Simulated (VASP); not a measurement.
A run of VASP 6.6.1:

The input INCAR:

```
PREC     = Accurate       # precision mode
ENCUT    = 500            # plane-wave cutoff, eV
EDIFF    = 1E-6           # SCF threshold, eV
ISMEAR   = 0              # smearing method
SIGMA    = 0.01           # smearing width, eV
LREAL    = False          # projectors in reciprocal space
LASPH    = True           # aspherical terms in the spheres
NELM     = 120            # most SCF steps
ALGO     = Normal         # electronic algorithm
ISIF     = 2              # what is computed and relaxed
LWAVE    = False          # write WAVECAR
LCHARG   = False          # write CHGCAR
GGA      = PE             # functional
NBANDS   = 16             # bands
GGA_COMPAT= False
```

The input KPOINTS:

```
regular mesh
0
Gamma
  10 10 10
```

File POSCAR:

```
CdTe
1.0
    0.0000000000      3.3096311561      3.3096311561
    3.3096311561      0.0000000000      3.3096311561
    3.3096311561      3.3096311561      0.0000000000
Cd Te
1 1
Direct
    0.0000000000      0.0000000000      0.0000000000
    0.7500000000      0.7500000000      0.7500000000
```

Potentials or basis: VASP PAW PBE potentials, release 64 (Cd, Te).

Command:

```console
$ cat potpaw_PBE.64/Cd/POTCAR potpaw_PBE.64/Te/POTCAR > POTCAR
$ mpirun -np 1 vasp_std > vasp.out
```

Hardware: 1 thread of Intel Xeon 8481C, on a shared host.

How long does it take, and how much memory?

It took 32 s on 1 thread of Intel Xeon 8481C, on a shared host, peak memory 0.23 GiB. Counts: scf iterations 12, k points 47.
